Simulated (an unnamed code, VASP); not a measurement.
## Al3VN4: VASP beside the unnamed code

INCAR

```
SYSTEM = Al3VN4
ALGO     = Fast           ! electronic algorithm
EDIFF    = 1E-7           ! SCF threshold, eV
EDIFFG   = -0.04          ! ionic threshold
ENCUT    = 600            ! plane-wave cutoff, eV
GGA      = PE             ! functional
IBRION   = 2              ! ionic algorithm
ISIF     = 3              ! what is computed and relaxed
ISMEAR   = 0              ! smearing method
ISPIN    = 2              ! spin polarisation
LASPH    = .TRUE.         ! aspherical terms in the spheres
LCHARG   = .FALSE.        ! write CHGCAR
LMAXMIX  = 4              ! l up to which the mixer works
LORBIT   = 11             ! projections on sites
LREAL    = .FALSE.        ! projectors in reciprocal space
LWAVE    = .FALSE.        ! write WAVECAR
MAGMOM   = 0 0 0 2 0 0 0 0 ! initial moments
NELM     = 150            ! most SCF steps
NSW      = 90             ! ionic steps
PREC     = Accurate       ! precision mode
SIGMA    = 0.1            ! smearing width, eV
```

File KPOINTS:

```
k-points
0
G
  4 4 6
  0 0 0
```

File POSCAR:

```
Al3VN4
1.0
    3.3023798200     -4.6702703300      0.0000000000
    3.3023798200      4.6702703300      0.0000000000
    0.0000000000      0.0000000000      3.3023798200
Al V N
3 1 4
Direct
    0.0000000000      0.5000000000      0.0000000000
    0.5000000000      0.5000000000      0.5000000000
    0.5000000000      0.0000000000      0.0000000000
    0.0000000000      0.0000000000      0.5000000000
    0.7500000000      0.7500000000      0.0000000000
    0.7500000000      0.2500000000      0.5000000000
    0.2500000000      0.7500000000      0.5000000000
    0.2500000000      0.2500000000      0.0000000000
```

Input for the unnamed code:

```yaml
crystal:
  lattice:
    - [3.30237982, -4.67027033, 0.0]
    - [3.30237982, 4.67027033, 0.0]
    - [0.0, 0.0, 3.30237982]
  atoms:
    - { symbol: Al, position: [0.0, 0.5, 0.0] }
    - { symbol: Al, position: [0.5, 0.5, 0.5] }
    - { symbol: Al, position: [0.5, 0.0, 0.0] }
    - { symbol: V, position: [0.0, 0.0, 0.5], spin: 2.0 }
    - { symbol: "N", position: [0.75, 0.75, 0.0] }
    - { symbol: "N", position: [0.75, 0.25, 0.5] }
    - { symbol: "N", position: [0.25, 0.75, 0.5] }
    - { symbol: "N", position: [0.25, 0.25, 0.0] }
basis:
  ecutwfc: 420
kpoints:
  mp_grid: { grid: [4, 4, 6] }
hamiltonian:
  xc: pbe
scf:
  occupations: { method: gaussian, width: 0.1 }
  lower_state_search: "off"
output:
  forces: true
  stress: true
  eigenvalues: true
  populations: true
magnetization:
  spin_polarized: true
relax:
  adjacent_minimum: "off"
  f_tol: 0.04
  max_steps: 70
  cell: { stress_tol: 0.4 }
```

Alike in both runs: task relaxation of cell and atoms; functional PBE; k mesh 4 × 4 × 6; occupations gaussian, width 0.1 eV; collinear spin.

|  | VASP | unnamed code |
| --- | --- | --- |
| version | VASP 6.6.1 | unnamed code |
| potentials or method | VASP PAW PBE potentials, release 64 (Al, V_sv, N) | scalar-relativistic, plane waves, PAW |
| plane-wave cutoff (eV) | 600 | 420 |
| valence electrons in the cell | 42 | 42 |

The unnamed code gave:

* gap on the k mesh at the Fermi level, each at its own relaxed structure (eV): none
* net moment per atom (μB): 0.23
* size of the moment on the site where the two differ most (μB): 1.31
* relaxed volume (Å³/atom): 8.67
* relaxed length of the cell vector where the two differ most in proportion (Å): 2.876

Question: Estimate VASP's values.

Answer: gap on the k mesh at the Fermi level, each at its own relaxed structure (eV): none; net moment per atom (μB): 0.23; size of the moment on the site where the two differ most (μB): 1.58; relaxed volume (Å³/atom): 8.67; relaxed length of the cell vector where the two differ most in proportion (Å): 2.878.

Site moments also hang on the region over which each program counts them. A gap of «none» marks a metal or a gap that the smearing closes.

Noted on VASP's run: the volume moved by over 15 %.

Time and hardware:

|  | VASP | unnamed code |
| --- | --- | --- |
| wall time | not given | 95 s |
| run on | 1 core | 1 thread |
| processor | virtual AMD Turin | Intel Xeon Platinum 8259CL (Skylake/Cascade Lake) |
| launch command | `mpirun -np 1 vasp_std > vasp.out` | `dft run input.yaml --threads 1 --pin off --max-ram 2560MiB --backend cpu --events-out ev --progress --plain --runs-dir out` |

Each run was timed once on a shared host, so it is rough. The unnamed code's time covers its whole relaxation, of 9 steps. The unnamed code was a development build. These times show the scale of the cost.
